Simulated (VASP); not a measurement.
# BH2N in VASP: further runs

BH2N is run at these levels: PBE+D3(BJ); tasks: single point.

Everything below comes from runs of VASP 6.6.1. Logs are shortened: lines on timing, memory, paths and dates and some standing lists are left out, and cuts for length are marked.

## 1. The cell of the first run

The cell holds a slab with vacuum, 4 atoms: a = 2.583 Å, b = 2.583 Å, c = 32.000 Å, α = 90.00°, β = 90.00°, γ = 120.00°.

## 2. Single point, PBE+D3(BJ)

File INCAR:

```
ALGO = Normal
DIPOL = 0.5 0.5 0.501
EDIFF = 1E-6
ENCUT = 520
GGA = PE
GGA_COMPAT = False
IDIPOL = 3
ISIF = 2
ISMEAR = 0
IVDW = 12
LASPH = True
LCHARG = True
LDIPOL = True
LELF = True
LREAL = False
LVACPOTAV = True
LVHAR = True
LWAVE = False
NBANDS = 13
NELM = 120
NELMDL = -8
PREC = Accurate
SIGMA = 0.02
```

File KPOINTS:

```
k-points
0
Gamma
  12 12 1
```

File POSCAR:

```
BH2N
1.0
    2.5834822208      0.0000000000      0.0000000000
   -1.2917411104      2.2373612334      0.0000000000
    0.0000000000      0.0000000000     32.0000000000
B N H
1 1 2
Direct
    0.3333333333      0.6666666667      0.5078036268
    0.6666666667      0.3333333333      0.4916725371
    0.3333333333      0.6666666667      0.5452298871
    0.6666666667      0.3333333333      0.4593564491
```

Potentials or basis: VASP PAW PBE potentials, release 64 (B, N, H).

Started as:

```bash
cat potpaw_PBE.64/B/POTCAR potpaw_PBE.64/N/POTCAR potpaw_PBE.64/H/POTCAR > POTCAR
mpirun -np 1 vasp_std > vasp.out
```

OUTCAR:

```text
EDIFF = 1E-6
   ENCUT = 520
   GGA = PE
   ISIF = 2
   ISMEAR = 0
   IVDW = 12
   LASPH = True
   LREAL = False
   NELM = 120
   NELMDL = -8
   PREC = Accurate
 IVDW          = 12

 ion  position               nearest neighbor table
   1  0.333  0.667  0.508-   3 1.20   2 1.58   2 1.58   2 1.58
   2  0.667  0.333  0.492-   4 1.03   1 1.58   1 1.58   1 1.58
   3  0.333  0.667  0.545-   1 1.20
   4  0.667  0.333  0.459-   2 1.03

  LATTYP: Found a hexagonal cell.
 ALAT       =     2.5834822208
 C/A-ratio  =    12.3863828992

  Lattice vectors:

 A1 = (   2.5834822208,   0.0000000000,   0.0000000000)
 A2 = (  -1.2917411104,   2.2373612334,   0.0000000000)
 A3 = (   0.0000000000,   0.0000000000,  32.0000000000)

Analysis of symmetry for initial positions (statically):
=====================================================================
 Subroutine PRICEL returns:
 Original cell was already a primitive cell.

 Routine SETGRP: Setting up the symmetry group for a
 hexagonal supercell.

 Subroutine GETGRP returns: Found  6 space group operations
 (whereof  6 operations were pure point group operations)
 out of a pool of 24 trial point group operations.

The static configuration has the point symmetry C_3v.

Analysis of symmetry for dynamics (positions and initial velocities):
=====================================================================
 Subroutine PRICEL returns:
 Original cell was already a primitive cell.

 Routine SETGRP: Setting up the symmetry group for a
 hexagonal supercell.

 Subroutine GETGRP returns: Found  6 space group operations
 (whereof  6 operations were pure point group operations)
 out of a pool of 24 trial point group operations.

The dynamic configuration has the point symmetry C_3v.

 Subroutine INISYM returns: Found  6 space group operations
 (whereof  6 operations are pure point group operations),
 and found     1 'primitive' translations

----------------------------------------------------------------------------------------

                                     Primitive cell

  volume of cell :     184.9659

  direct lattice vectors                    reciprocal lattice vectors
     2.583482221  0.000000000  0.000000000     0.387074466  0.223477547  0.000000000
    -1.291741110  2.237361233  0.000000000     0.000000000  0.446955094  0.000000000
     0.000000000  0.000000000 32.000000000     0.000000000  0.000000000  0.031250000

  length of vectors
     2.583482221  2.583482221 32.000000000     0.446955094  0.446955094  0.031250000

  position of ions in fractional coordinates (direct lattice)
     0.333333333  0.666666667  0.507803627
     0.666666667  0.333333333  0.491672537
     0.333333333  0.666666667  0.545229887
     0.666666667  0.333333333  0.459356449

  ion indices of the primitive-cell ions
   primitive index   ion index
                 1           1
                 2           2
                 3           3
                 4           4

----------------------------------------------------------------------------------------

 KPOINTS: k-points

Automatic generation of k-mesh.
 Grid dimensions read from file:
 generate k-points for:   12   12    1

 Generating k-lattice:

  Cartesian coordinates                     Fractional coordinates (reciprocal lattice)
     0.032256205  0.018623129  0.000000000     0.083333333  0.000000000  0.000000000
     0.000000000  0.037246258  0.000000000     0.000000000  0.083333333  0.000000000
     0.000000000  0.000000000  0.031250000     0.000000000  0.000000000  1.000000000

  Length of vectors
     0.037246258  0.037246258  0.031250000

  Shift w.r.t. Gamma in fractional coordinates (k-lattice)
     0.000000000  0.000000000  0.000000000

 Subroutine IBZKPT returns following result:
 ===========================================

 Found     19 irreducible k-points:

 Following reciprocal coordinates:
            Coordinates               Weight
  0.000000  0.000000  0.000000      1.000000
  0.083333  0.000000  0.000000      6.000000
  0.166667  0.000000  0.000000      6.000000
  0.250000  0.000000  0.000000      6.000000
  0.333333  0.000000  0.000000      6.000000
  0.416667  0.000000  0.000000      6.000000
[... 11 lines left out ...]
  0.333333  0.250000  0.000000     12.000000
  0.333333  0.333333  0.000000      2.000000
   k-points           NKPTS =     19   k-points in BZ     NKDIM =     19   number of bands    NBANDS=     13
   number of dos      NEDOS =    301   number of ions     NIONS =      4
   total plane-waves  NPLWV =  96000
   dimension x,y,z NGX =    20 NGY =   20 NGZ =  240
   dimension x,y,z NGXF=    40 NGYF=   40 NGZF=  480
   ions per type =               1   1   2
   NGX,Y,Z   is equivalent  to a cutoff of  12.87, 12.87, 12.47 a.u.
   NGXF,Y,Z  is equivalent  to a cutoff of  25.74, 25.74, 24.94 a.u.
 SYSTEM =  unknown system
   PREC   = accura    normal or accurate (medium, high low for compatibility)
   ISTART =      0    job   : 0-new  1-cont  2-samecut
   ICHARG =      2    charge: 1-file 2-atom 10-const
   ISPIN  =      1    spin polarized calculation?
   LNONCOLLINEAR =      F non collinear calculations
   LSORBIT =      F    spin-orbit coupling
   LASPH  =      T    aspherical Exc in radial PAW
   ENCUT  =  520.0 eV  38.22 Ry    6.18 a.u.   4.80  4.80 59.50*2*pi/ulx,y,z
   NELM   =    120;   NELMIN=  2; NELMDL= -8     # of ELM steps
   EDIFF  = 0.1E-05   stopping-criterion for ELM
   LREAL  =      F    real-space projection
[... 7 lines left out ...]
   TEBEG  =    0.0;   TEEND  =   0.0 temperature during run
   PSTRESS=    0.0 pullay stress
   NELECT =      10.0000    total number of electrons
   NUPDOWN=      -1.0000    fix difference up-down
   EMIN   =  10.00;   EMAX   =-10.00  energy-range for DOS
   EFERMI =   0.00;   METHOD = LEGACY
   ISMEAR =     0;   SIGMA  =   0.02  broadening in eV -4-tet -1-fermi 0-gaus
   EFERMI_NEDOS =   21; number of points for ismear=-14 and -15
   IALGO  =     38    algorithm
   IMIX   =      4    mixing-type and parameters
     AMIX     =   0.40;   BMIX     =  1.00
     AMIX_MAG =   1.60;   BMIX_MAG =  1.00
  volume/ion in A,a.u.               =      46.24       312.05
  Fermi-wavevector in a.u.,A,eV,Ry     =   0.619029  1.169795  5.213710  0.383197
  Thomas-Fermi vector in A             =   1.677681
   LORBIT       =      0    0 simple, 1 ext, 2 COOP (PROOUT), +10 PAW based schemes
   GGA     = PE    functional components
   LHFCALC =     F    Hartree Fock is set to
   AEXX    =    0.0000 exact exchange contribution
   IVDW    =    12    specifies the selected vdW correction
   LEPSILON=     F    determine dielectric tensor
   LRPA    =     F    only Hartree local field effects (RPA)
 non-spin polarized calculation
 Gauss-broadening in eV      SIGMA  =   0.02
  energy-cutoff  :      520.00
  volume of cell :      184.97
 maximum number of plane-waves:      5020
 NGX is ok and might be reduce to    20
   NGX =  9   NGY =  9   NGZ =119

 number of electron      10.0000000 magnetization

 dipolmoment           0.000000      0.000000      0.142101 electrons x Angstroem

 Free energy of the ion-electron system (eV)
  ---------------------------------------------------
  ext. energy  EPLUGINS =         0.00000000
  ---------------------------------------------------
  free energy    TOTEN  =       -23.94828038 eV

  energy without entropy =      -23.94828038  energy(sigma->0) =      -23.94828038

 E-fermi :  -4.9016     XC(G=0):  -1.7200

 val. band max:       -5.0470269615   @ k =   0.0000   0.0000   0.0000
 cond. band min:      -2.2070252126   @ k =   0.0000   0.0000   0.0000
 fundamental gap:      2.8400017489
 Fermi energy:        -4.9015580644

 k-point     1 :       0.0000    0.0000    0.0000
  band No.  band energies     occupation
      1     -22.5863      2.00000
      2     -13.3002      2.00000
      3      -6.7448      2.00000
      4      -5.0470      2.00000
      5      -5.0470      2.00000
      6      -2.2070      0.00000
      7      -1.1816      0.00000
      8      -0.5313      0.00000
      9       0.3076      0.00000
     10       1.4650      0.00000
     11       2.4831      0.00000
     12       2.9548      0.00000
     13       3.3178      0.00000

 k-point     2 :       0.0833    0.0000    0.0000
  band No.  band energies     occupation
      1     -22.4586      2.00000
      2     -13.1786      2.00000
      3      -6.6570      2.00000
      4      -5.6630      2.00000
      5      -5.2559      2.00000
      6      -2.0364      0.00000
      7      -0.9757      0.00000
      8      -0.3311      0.00000
      9       0.5061      0.00000
     10       1.6646      0.00000
     11       2.6721      0.00000
     12       3.1342      0.00000
     13       3.5243      0.00000

 k-point     3 :       0.1667    0.0000    0.0000
  band No.  band energies     occupation
      1     -22.0851      2.00000
      2     -12.8300      2.00000
      3      -7.2088      2.00000
      4      -6.3521      2.00000
      5      -5.7726      2.00000
      6      -1.5347      0.00000
      7      -0.3578      0.00000
      8       0.2682      0.00000
      9       1.1000      0.00000
     10       2.2607      0.00000
     11       3.2025      0.00000
     12       3.6586      0.00000
     13       4.1412      0.00000

 k-point     4 :       0.2500    0.0000    0.0000
  band No.  band energies     occupation
      1     -21.5004      2.00000
      2     -12.3169      2.00000
      3      -8.9780      2.00000
      4      -6.3834      2.00000
      5      -6.0383      2.00000
      6      -0.7307      0.00000
      7       0.6712      0.00000
      8       1.2615      0.00000
      9       2.0815      0.00000
     10       3.2257      0.00000
     11       3.8308      0.00000
     12       4.4856      0.00000
     13       4.9827      0.00000

 k-point     5 :       0.3333    0.0000    0.0000
  band No.  band energies     occupation
      1     -20.7859      2.00000
      2     -11.8744      2.00000
      3     -10.5118      2.00000
      4      -6.9160      2.00000
      5      -5.7853      2.00000
      6       0.3285      0.00000
      7       2.1064      0.00000
      8       2.6222      0.00000
      9       3.3675      0.00000
     10       3.9408      0.00000
     11       4.7139      0.00000
     12       5.3485      0.00000
     13       6.0377      0.00000
[... 177 lines left out ...]
 k-point    17 :       0.2500    0.2500    0.0000
  band No.  band energies     occupation
      1     -19.9162      2.00000
      2     -11.7551      2.00000
      3     -10.4298      2.00000
      4      -9.4163      2.00000
      5      -5.5555      2.00000
      6       2.0846      0.00000
      7       4.3744      0.00000
      8       4.7171      0.00000
      9       4.8424      0.00000
     10       5.6246      0.00000
     11       6.2756      0.00000
     12       6.8004      0.00000
     13       7.8700      0.00000

 k-point    18 :       0.3333    0.2500    0.0000
  band No.  band energies     occupation
      1     -19.5184      2.00000
      2     -11.9428      2.00000
      3     -10.3917      2.00000
      4      -9.9849      2.00000
      5      -5.5156      2.00000
      6       3.4312      0.00000
      7       4.1633      0.00000
      8       6.0526      0.00000
      9       6.4433      0.00000
     10       6.8215      0.00000
     11       7.4487      0.00000
     12       7.7413      0.00000
     13       8.3472      0.00000

 k-point    19 :       0.3333    0.3333    0.0000
  band No.  band energies     occupation
      1     -19.3723      2.00000
      2     -11.5524      2.00000
      3     -10.9578      2.00000
      4     -10.1391      2.00000
      5      -5.4807      2.00000
      6       3.8111      0.00000
      7       4.4400      0.00000
      8       5.9162      0.00000
      9       7.0956      0.00000
     10       8.3066      0.00000
     11       8.6154      0.00000
     12       8.7642      0.00000
     13       8.8114      0.00000

------------------------ aborting loop because EDIFF is reached ----------------------------------------

 Edisp (eV)   -0.27287

 E8    (eV) :    -0.0775

  FORCE on cell =-STRESS in cart. coord.  units (eV):
  Direction    XX          YY          ZZ          XY          YZ          ZX
  --------------------------------------------------------------------------------------
  -------------------------------------------------------------------------------------
  Total      -0.03061    -0.03061     0.00135     0.00000     0.00000     0.00000
  in kB      -0.26514    -0.26514     0.01174     0.00000     0.00000     0.00000
  external pressure =       -0.17 kB  Pullay stress =        0.00 kB

 VOLUME and BASIS-vectors are now :
 -----------------------------------------------------------------------------
  energy-cutoff  :      520.00
  volume of cell :      184.97
      direct lattice vectors                 reciprocal lattice vectors
     2.583482221  0.000000000  0.000000000     0.387074466  0.223477547  0.000000000
    -1.291741110  2.237361233  0.000000000     0.000000000  0.446955094  0.000000000
     0.000000000  0.000000000 32.000000000     0.000000000  0.000000000  0.031250000

 POSITION                                       TOTAL-FORCE (eV/Angst)
 -----------------------------------------------------------------------------------
     -0.00000      1.49157     16.24972         0.000000     -0.000000      0.013167
      1.29174      0.74579     15.73352        -0.000000     -0.000000     -0.000753
     -0.00000      1.49157     17.44736         0.000000      0.000000      0.006946
      1.29174      0.74579     14.69941         0.000000      0.000000     -0.019359
 -----------------------------------------------------------------------------------
    total drift:                               -0.000000     -0.000000     -0.000132

  FREE ENERGIE OF THE ION-ELECTRON SYSTEM (eV)
  ---------------------------------------------------
  free  energy   TOTEN  =       -24.2211532408 eV

  energy  without entropy=      -24.2211532408  energy(sigma->0) =      -24.22115324

 vacuum level on the upper side and lower side of the slab         3.148        -1.298
```

It took 2.1 min on 1 thread of Intel Xeon 8481C, shared host; peak memory 0.32 GiB.

Results:

* Free energy: -24.2212 eV
* Largest force: 0.019 eV/Å
* Band gap on the k mesh: 2.84 eV
* Dispersion energy per atom: -0.068 eV

Forces on the atoms (eV/Å):
```
B    0.000  0.000  0.013
N    0.000  0.000 -0.001
H    0.000  0.000  0.007
H    0.000  0.000 -0.019
```

Levels at points of the mesh, in eV from the valence-band top:
| k point | band 2 | band 3 | band 4 | band 5 | band 6 | band 7 | band 8 | band 9 |
| --- | --- | --- | --- | --- | --- | --- | --- | --- |
| (0.00, 0.00, 0.00) | -8.25 | -1.70 | 0.00 | 0.00 | 2.84 | 3.87 | 4.52 | 5.35 |
| (0.50, 0.00, 0.00) | -7.78 | -5.55 | -2.34 | -0.67 | 7.45 | 8.79 | 9.58 | 11.08 |

## 3. Single point, PBE+D3(BJ)

File INCAR:

```
SYSTEM = BH2N
ALGO     = Normal         ! electronic algorithm
DIPOL    = 0.5 0.5 0.499
EDIFF    = 1E-6           ! SCF threshold, eV
ENCUT    = 520            ! plane-wave cutoff, eV
GGA      = PE             ! functional
GGA_COMPAT= .FALSE.      
IDIPOL   = 3            
ISIF     = 2              ! what is computed and relaxed
ISMEAR   = 0              ! smearing method
IVDW     = 12             ! dispersion correction
LASPH    = .TRUE.         ! aspherical terms in the spheres
LCHARG   = .FALSE.        ! write CHGCAR
LDIPOL   = .TRUE.       
LREAL    = .FALSE.        ! projectors in reciprocal space
LWAVE    = .FALSE.        ! write WAVECAR
NBANDS   = 20             ! bands
NELM     = 120            ! most SCF steps
NELMDL   = -8           
PREC     = Accurate       ! precision mode
SIGMA    = 0.02           ! smearing width, eV
```

File KPOINTS:

```
k-points
0
G
  12 12 1
  0 0 0
```

File POSCAR:

```
BH2N
1.0
    2.5834822208      0.0000000000      0.0000000000
   -1.2917411104      2.2373612334      0.0000000000
    0.0000000000      0.0000000000     43.5918000640
B N H
2 2 4
Direct
    0.3333333333      0.6666666667      0.4512620898
    0.0000000000      0.0000000000      0.5568233061
    0.6666666667      0.3333333333      0.4395044038
    0.6666666667      0.3333333333      0.5448446992
    0.3333333333      0.6666666667      0.4788214115
    0.6666666667      0.3333333333      0.4157829677
    0.0000000000      0.0000000000      0.5842864869
    0.6666666667      0.3333333333      0.5211720536
```

Potentials or basis: VASP PAW PBE potentials, release 64 (B, N, H).

Started as:

```bash
cat potpaw_PBE.64/B/POTCAR potpaw_PBE.64/N/POTCAR potpaw_PBE.64/H/POTCAR > POTCAR
mpirun -np 1 vasp_std > vasp.out
```

OUTCAR:

```text
SYSTEM = BH2N
   EDIFF = 1E-6
   ENCUT = 520
   GGA = PE
   ISIF = 2
   ISMEAR = 0
   IVDW = 12
   LASPH = .TRUE.
   LREAL = .FALSE.
   NELM = 120
   NELMDL = -8
   PREC = Accurate
 IVDW          = 12

 ion  position               nearest neighbor table
   1  0.333  0.667  0.451-   5 1.20   3 1.58   3 1.58   3 1.58
   2  0.000  0.000  0.557-   7 1.20   4 1.58   4 1.58   4 1.58
   3  0.667  0.333  0.440-   6 1.03   1 1.58   1 1.58   1 1.58
   4  0.667  0.333  0.545-   8 1.03   2 1.58   2 1.58   2 1.58
   5  0.333  0.667  0.479-   1 1.20
   6  0.667  0.333  0.416-   3 1.03
   7  0.000  0.000  0.584-   2 1.20
[... 652 lines left out ...]
  in kB      -2.10456    -2.10456    -0.01673     0.00000     0.00000     0.00000
  external pressure =       -1.41 kB  Pullay stress =        0.00 kB

 VOLUME and BASIS-vectors are now :
 -----------------------------------------------------------------------------
  energy-cutoff  :      520.00
  volume of cell :      251.97
      direct lattice vectors                 reciprocal lattice vectors
     2.583482221  0.000000000  0.000000000     0.387074466  0.223477547  0.000000000
    -1.291741110  2.237361233  0.000000000     0.000000000  0.446955094  0.000000000
     0.000000000  0.000000000 43.591800064     0.000000000  0.000000000  0.022940094

 POSITION                                       TOTAL-FORCE (eV/Angst)
 -----------------------------------------------------------------------------------
     -0.00000      1.49157     19.67133        -0.000000      0.000000      0.011324
      0.00000      0.00000     24.27293         0.000000     -0.000000      0.013876
      1.29174      0.74579     19.15879         0.000000     -0.000000     -0.000744
      1.29174      0.74579     23.75076        -0.000000      0.000000     -0.008478
     -0.00000      1.49157     20.87269         0.000000     -0.000000      0.009200
      1.29174      0.74579     18.12473         0.000000     -0.000000     -0.019006
      0.00000      0.00000     25.47010         0.000000     -0.000000      0.008105
      1.29174      0.74579     22.71883         0.000000      0.000000     -0.014277
 -----------------------------------------------------------------------------------
    total drift:                               -0.000001     -0.000000     -0.000109

  FREE ENERGIE OF THE ION-ELECTRON SYSTEM (eV)
  ---------------------------------------------------
  free  energy   TOTEN  =       -48.5449784612 eV

  energy  without entropy=      -48.5446564311  energy(sigma->0) =      -48.54481745

 vacuum level on the upper side and lower side of the slab         4.677        -1.962
```

Run time: 6.7 min. Hardware: 1 thread of Intel Xeon (Emerald Rapids), shared host; peak memory 0.41 GiB.

What came out:

* Free energy: -48.5450 eV
* Largest force: 0.019 eV/Å
* Band gap on the k mesh: zero (filled and empty bands touch)
* Dispersion energy per atom: -0.081 eV

Forces on the atoms (eV/Å):
```
B    0.000  0.000  0.011
B    0.000  0.000  0.014
N    0.000  0.000 -0.001
N    0.000  0.000 -0.008
H    0.000  0.000  0.009
H    0.000  0.000 -0.019
H    0.000  0.000  0.008
H    0.000  0.000 -0.014
```

(Continued in part 2 of 2.)

The gap in the log of VASP goes by the Fermi energy; the results here count the filled bands.